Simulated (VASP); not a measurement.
# AlCo3 (P1) in VASP: single point with PBEsol

Aim: the single point of AlCo3 with PBEsol.

Everything below comes from runs of VASP 6.6.1. Logs are shortened: lines on timing, memory, paths and dates and some standing lists are left out, and cuts for length are marked.

## (1) The cell of the first run

The typed cell holds 4 atoms: a = 3.531 Å, b = 3.601 Å, c = 3.620 Å, α = 89.60°, β = 90.41°, γ = 88.86°.

## (2) Single point, PBEsol, collinear spin, ferromagnetic start

Input file INCAR:

```
SYSTEM = AlCo3
ALGO = Normal ; EDIFF = 1E-7
ENCUT = 520 ; GGA = PS
ISIF = 2 ; ISMEAR = 0
ISPIN = 2 ; LASPH = .True.
LCHARG = .True. ; LELF = .True.
LMAXMIX = 4 ; LORBIT = 11
LREAL = .False. ; LVHAR = .True.
LWAVE = .False. ; MAGMOM = 0 1.39 1.45 1.55
NBANDS = 27 ; NELM = 150
PREC = Accurate ; SIGMA = 0.1
```

Input file KPOINTS:

```
k-points
0
Gamma
  8 8 8
  0 0 0
```

Input file POSCAR:

```
AlCo3
1.0
    3.5306648621      0.0354608029     -0.0128368645
    0.0354608029      3.6012750498      0.0127344655
   -0.0128368645      0.0127344655      3.6204086631
Al Co
1 3
Direct
   -0.0262908855     -0.0314992968     -0.0037122741
    0.5496456595      0.4859655544      0.0276331464
    0.5156815340      0.0161405166      0.5063097176
    0.0071225384      0.4888999803      0.5075289657
```

Potentials or basis: VASP PAW PBE potentials, release 64 (Al, Co).

Launch:

```
$ cat potpaw_PBE.64/Al/POTCAR potpaw_PBE.64/Co/POTCAR > POTCAR
$ mpirun -np 1 vasp_std > vasp.out
```

OUTCAR:

```text
SYSTEM = AlCo3
   EDIFF = 1E-7
   ENCUT = 520
   GGA = PS
   ISIF = 2
   ISMEAR = 0
   ISPIN = 2
   LASPH = .True.
   LORBIT = 11
   LREAL = .False.
   NELM = 150
   PREC = Accurate

 ion  position               nearest neighbor table
   1  0.974  0.969  0.996-   2 2.32   2 2.37   3 2.39   3 2.47   4 2.48   4 2.52   4 2.57   3 2.63
                             4 2.65   2 2.65   3 2.66   2 2.79
   2  0.550  0.486  0.028-   1 2.32   4 2.36   1 2.37   3 2.42   4 2.49   3 2.55   3 2.59   4 2.60
                             1 2.65   3 2.68   4 2.68   1 2.79
   3  0.516  0.016  0.506-   1 2.39   2 2.42   4 2.45   4 2.46   1 2.47   4 2.55   2 2.55   2 2.59
                             1 2.63   4 2.64   1 2.66   2 2.68
   4  0.007  0.489  0.508-   2 2.36   3 2.45   3 2.46   1 2.48   2 2.49   1 2.52   3 2.55   1 2.57
                             2 2.60   3 2.64   1 2.65   2 2.68

  LATTYP: Found a triclinic cell.
 ALAT       =     3.6014721461
 B/A-ratio  =     1.4229121790
 C/A-ratio  =     1.7351339696
 COS(alpha) =     0.0007591519
 COS(beta)  =     0.5834884061
 COS(gamma) =     0.7077422832

  Lattice vectors:

 A1 = (   0.0354608029,   3.6012750498,   0.0127344655)
 A2 = (   0.0226239384,   3.6140095153,   3.6331431286)
 A3 = (   3.5789625295,   3.6240013872,  -3.6205110621)

Analysis of symmetry for initial positions (statically):
=====================================================================
 Subroutine PRICEL returns:
 Original cell was already a primitive cell.

 Routine SETGRP: Setting up the symmetry group for a
 triclinic supercell.

 Subroutine GETGRP returns: Found  1 space group operations
 (whereof  1 operations were pure point group operations)
 out of a pool of  2 trial point group operations.

The static configuration has the point symmetry C_1 .

Analysis of symmetry for dynamics (positions and initial velocities):
=====================================================================
 Subroutine PRICEL returns:
 Original cell was already a primitive cell.

 Routine SETGRP: Setting up the symmetry group for a
 triclinic supercell.

 Subroutine GETGRP returns: Found  1 space group operations
 (whereof  1 operations were pure point group operations)
 out of a pool of  2 trial point group operations.

The dynamic configuration has the point symmetry C_1 .

Analysis of structural, dynamic, and magnetic symmetry:
=====================================================================
 Subroutine PRICEL returns:
 Original cell was already a primitive cell.

 Routine SETGRP: Setting up the symmetry group for a
 triclinic supercell.

 Subroutine GETGRP returns: Found  1 space group operations
 (whereof  1 operations were pure point group operations)
 out of a pool of  2 trial point group operations.

The overall configuration has the point symmetry C_1 .

 Subroutine INISYM returns: Found  1 space group operations
 (whereof  1 operations are pure point group operations),
 and found     1 'primitive' translations

----------------------------------------------------------------------------------------

                                     Primitive cell

  volume of cell :      46.0274

  direct lattice vectors                    reciprocal lattice vectors
     3.530664862  0.035460803 -0.012836864     0.283264511 -0.002792817  0.001014193
     0.035460803  3.601275050  0.012734466    -0.002792817  0.277710418 -0.000986724
    -0.012836864  0.012734466  3.620408663     0.001014193 -0.000986724  0.276218979

  length of vectors
     3.530866271  3.601472146  3.620453817     0.283280094  0.277726214  0.276222603

  position of ions in fractional coordinates (direct lattice)
     0.973709114  0.968500703  0.996287726
     0.549645660  0.485965554  0.027633146
     0.515681534  0.016140517  0.506309718
     0.007122538  0.488899980  0.507528966

  ion indices of the primitive-cell ions
   primitive index   ion index
                 1           1
                 2           2
                 3           3
                 4           4

[... 25 lines left out ...]

 Following reciprocal coordinates:
            Coordinates               Weight
  0.000000  0.000000  0.000000      1.000000
  0.125000 -0.000000  0.000000      2.000000
  0.250000 -0.000000  0.000000      2.000000
  0.375000  0.000000  0.000000      2.000000
  0.500000 -0.000000  0.000000      1.000000
  0.000000  0.125000 -0.000000      2.000000
[... 16 lines left out ...]
  0.125000  0.375000 -0.000000      2.000000
  0.250000  0.375000 -0.000000      2.000000
 [... further k-points ...]
   k-points           NKPTS =    260   k-points in BZ     NKDIM =    260   number of bands    NBANDS=     27
   number of dos      NEDOS =    301   number of ions     NIONS =      4
   total plane-waves  NPLWV =  21952
   dimension x,y,z NGX =    28 NGY =   28 NGZ =   28
   dimension x,y,z NGXF=    56 NGYF=   56 NGZF=   56
   ions per type =               1   3
   NGX,Y,Z   is equivalent  to a cutoff of  13.18, 12.92, 12.86 a.u.
   NGXF,Y,Z  is equivalent  to a cutoff of  26.37, 25.85, 25.71 a.u.
 SYSTEM =  AlCo3
   PREC   = accura    normal or accurate (medium, high low for compatibility)
   ISTART =      0    job   : 0-new  1-cont  2-samecut
   ICHARG =      2    charge: 1-file 2-atom 10-const
   ISPIN  =      2    spin polarized calculation?
   LNONCOLLINEAR =      F non collinear calculations
   LSORBIT =      F    spin-orbit coupling
   LASPH  =      T    aspherical Exc in radial PAW
   ENCUT  =  520.0 eV  38.22 Ry    6.18 a.u.   6.57  6.70  6.73*2*pi/ulx,y,z
   NELM   =    150;   NELMIN=  2; NELMDL= -5     # of ELM steps
   EDIFF  = 0.1E-06   stopping-criterion for ELM
   LREAL  =      F    real-space projection
   EDIFFG = 0.1E-05   stopping-criterion for IOM
   NSW    =      0    number of steps for IOM
   IBRION =     -1    ionic relax: 0-MD 1-quasi-New 2-CG
   NFREE  =      0    steps in history (QN), initial steepest desc. (CG)
   ISIF   =      2    stress and relaxation
   ISYM   =      2    0-nonsym 1-usesym 2-fastsym
   POTIM  = 0.5000    time-step for ionic-motion
   TEBEG  =    0.0;   TEEND  =   0.0 temperature during run
   PSTRESS=    0.0 pullay stress
   NELECT =      30.0000    total number of electrons
   NUPDOWN=      -1.0000    fix difference up-down
   EMIN   =  10.00;   EMAX   =-10.00  energy-range for DOS
   EFERMI =   0.00;   METHOD = LEGACY
   ISMEAR =     0;   SIGMA  =   0.10  broadening in eV -4-tet -1-fermi 0-gaus
   EFERMI_NEDOS =   21; number of points for ismear=-14 and -15
   IALGO  =     38    algorithm
   IMIX   =      4    mixing-type and parameters
     AMIX     =   0.40;   BMIX     =  1.00
     AMIX_MAG =   1.60;   BMIX_MAG =  1.00
  volume/ion in A,a.u.               =      11.51        77.65
  Fermi-wavevector in a.u.,A,eV,Ry     =   1.419416  2.682308 27.412240  2.014743
  Thomas-Fermi vector in A             =   2.540439
   LORBIT       =     11    0 simple, 1 ext, 2 COOP (PROOUT), +10 PAW based schemes
   GGA     = PS    functional components
   LHFCALC =     F    Hartree Fock is set to
   AEXX    =    0.0000 exact exchange contribution
   IVDW    =     0    specifies the selected vdW correction
   LEPSILON=     F    determine dielectric tensor
   LRPA    =     F    only Hartree local field effects (RPA)
 spin polarized calculation
 Gauss-broadening in eV      SIGMA  =   0.10
  energy-cutoff  :      520.00
  volume of cell :       46.03
 maximum number of plane-waves:      1264
 NGX is ok and might be reduce to    28
   NGX = 13   NGY = 13   NGZ = 13

 number of electron      29.9999994 magnetization       3.8246910

 Free energy of the ion-electron system (eV)
  ---------------------------------------------------
  ext. energy  EPLUGINS =         0.00000000
  ---------------------------------------------------
  free energy    TOTEN  =       -27.69386997 eV

  energy without entropy =      -27.66083029  energy(sigma->0) =      -27.67735013

 E-fermi :   9.8042     XC(G=0): -12.8073

 val. band max:        9.8040071075   @ k =   0.2500   0.0000   0.5000
 cond. band min:       9.8043183147   @ k =  -0.2500  -0.3750   0.3750
 fundamental gap:      0.0003112072
 Fermi energy:         9.8041501608

 spin component 1

 k-point     1 :       0.0000    0.0000    0.0000
  band No.  band energies     occupation
      1      -0.1056      1.00000
      2       4.8281      1.00000
      3       5.7202      1.00000
      4       5.7883      1.00000
      5       6.0508      1.00000
      6       6.0802      1.00000
[... 709 lines left out ...]
     26      22.3411      0.00000
     27      23.7752      0.00000

 [... further k-points ...]

 spin component 2

 k-point     1 :       0.0000    0.0000    0.0000
  band No.  band energies     occupation
      1      -0.0695      1.00000
      2       5.7919      1.00000
      3       6.6098      1.00000
      4       6.6346      1.00000
      5       7.0650      1.00000
      6       7.0811      1.00000
[... 709 lines left out ...]
     26      22.6242      0.00000
     27      24.0355      0.00000

 [... further k-points ...]

------------------------ aborting loop because EDIFF is reached ----------------------------------------

  FORCE on cell =-STRESS in cart. coord.  units (eV):
  Direction    XX          YY          ZZ          XY          YZ          ZX
  --------------------------------------------------------------------------------------
  -------------------------------------------------------------------------------------
  Total       -1.7049141     -1.1577597     -1.7027897     -0.0928093     -0.2568345      0.3119275
  in kB      -59.3467270    -40.3007079    -59.2727784     -3.2306186     -8.9402091     10.8579510
  external PRESSURE =     -52.9734045 kB  Pullay stress =       0.0000000 kB

 VOLUME and BASIS-vectors are now :
 -----------------------------------------------------------------------------
  energy-cutoff  :      520.00
  volume of cell :       46.03
      direct lattice vectors                 reciprocal lattice vectors
     3.530664862  0.035460803 -0.012836864     0.283264511 -0.002792817  0.001014193
     0.035460803  3.601275050  0.012734466    -0.002792817  0.277710418 -0.000986724
    -0.012836864  0.012734466  3.620408663     0.001014193 -0.000986724  0.276218979

 POSITION                                       TOTAL-FORCE (eV/Angst)
 -----------------------------------------------------------------------------------
      3.45940      3.53505      3.60680         1.825242      0.470989      0.266249
      1.95749      1.76994      0.09918        -1.503428     -0.040799     -0.275427
      1.81477      0.08286      1.82663        -0.748304     -0.327641     -0.045172
      0.03597      1.76738      1.84360         0.426490     -0.102549      0.054350
 -----------------------------------------------------------------------------------
    total drift:                                0.000044     -0.000341     -0.000187

  FREE ENERGIE OF THE ION-ELECTRON SYSTEM (eV)
  ---------------------------------------------------
  free  energy   TOTEN  =       -27.6938699674 eV

  energy  without entropy=      -27.6608302936  energy(sigma->0) =      -27.67735013

 total charge

# of ion       s       p       d       tot
------------------------------------------
    1        0.415   0.419   0.000   0.834
    2        0.481   0.515   7.348   8.344
    3        0.473   0.506   7.324   8.303
    4        0.476   0.511   7.302   8.289
--------------------------------------------------
tot          1.845   1.951  21.974  25.770

 magnetization (x)

# of ion       s       p       d       tot
------------------------------------------
    1       -0.003  -0.036   0.000  -0.039
    2       -0.003  -0.008   1.255   1.245
    3       -0.002  -0.006   1.306   1.297
    4       -0.002  -0.005   1.394   1.387
--------------------------------------------------
tot         -0.010  -0.056   3.955   3.889
```

Wall time 9.7 min (1 thread of Oxide Virtual Turin-like, shared host); peak memory 0.48 GiB.

Results:

```yaml
Free_energy: -27.6939 eV
Pressure: -5.3 GPa
Largest_force: 1.904 eV/Å
Net_moment: 3.82 μB per cell
Site_moments: Al -0.04; Co +1.25, +1.30, +1.39 μB
Valence_electrons_inside_the_program's_atomic_spheres: Al 0.83; Co 8.34, 8.30, 8.29
```

Forces on the atoms (eV/Å):
```
Al   1.825  0.471  0.266
Co  -1.503 -0.041 -0.275
Co  -0.748 -0.328 -0.045
Co   0.426 -0.103  0.054
```

Levels at points of the mesh, in eV from the Fermi level:
Spin up:
```tsv
k point	band 14	band 15	band 16	band 17	band 18	band 19	band 20	band 21
(0.00, 0.00, 0.00)	-0.28	-0.23	-0.20	0.67	0.85	1.34	6.41	6.65
(0.50, 0.00, 0.00)	-1.43	-1.25	-0.95	-0.25	5.04	5.08	5.77	5.99
(0.00, 0.50, 0.00)	-1.38	-1.35	-0.97	-0.23	5.18	5.39	5.50	5.86
(0.50, 0.50, 0.00)	-1.36	-1.22	-1.11	-0.66	0.70	0.87	7.62	8.02
(0.00, 0.00, 0.50)	-1.35	-1.25	-0.97	-0.20	5.20	5.46	5.63	5.80
(0.50, 0.00, 0.50)	-1.49	-1.19	-1.11	-0.67	0.72	0.83	7.47	8.03
(0.00, 0.50, 0.50)	-1.58	-1.22	-1.11	-0.83	0.66	0.73	7.31	8.39
(0.50, 0.50, 0.50)	-1.27	-1.19	-0.52	-0.47	-0.39	-0.18	3.27	4.00
```
Spin down:
```csv
k point,band 10,band 11,band 12,band 13,band 14,band 15,band 16,band 17
"(0.00, 0.00, 0.00)",-0.31,0.23,0.44,0.75,0.87,1.05,1.10,1.14
"(0.50, 0.00, 0.00)",-0.93,-0.76,-0.40,-0.26,-0.11,0.19,0.55,1.10
"(0.00, 0.50, 0.00)",-0.95,-0.90,-0.33,-0.15,-0.03,-0.02,0.64,1.14
"(0.50, 0.50, 0.00)",-1.08,-0.60,-0.41,-0.29,-0.01,0.08,0.21,0.23
"(0.00, 0.00, 0.50)",-1.02,-0.84,-0.37,-0.22,0.04,0.10,0.67,1.17
"(0.50, 0.00, 0.50)",-1.15,-0.55,-0.41,-0.27,-0.21,0.07,0.21,0.32
"(0.00, 0.50, 0.50)",-1.10,-0.61,-0.52,-0.33,-0.23,-0.08,0.16,0.28
"(0.50, 0.50, 0.50)",-1.09,-0.43,-0.39,-0.22,-0.19,-0.10,0.02,0.89
```

Caveat: the cell stands under tension; the PAW data sets were made with another functional, which shifts forces and pressure a little.
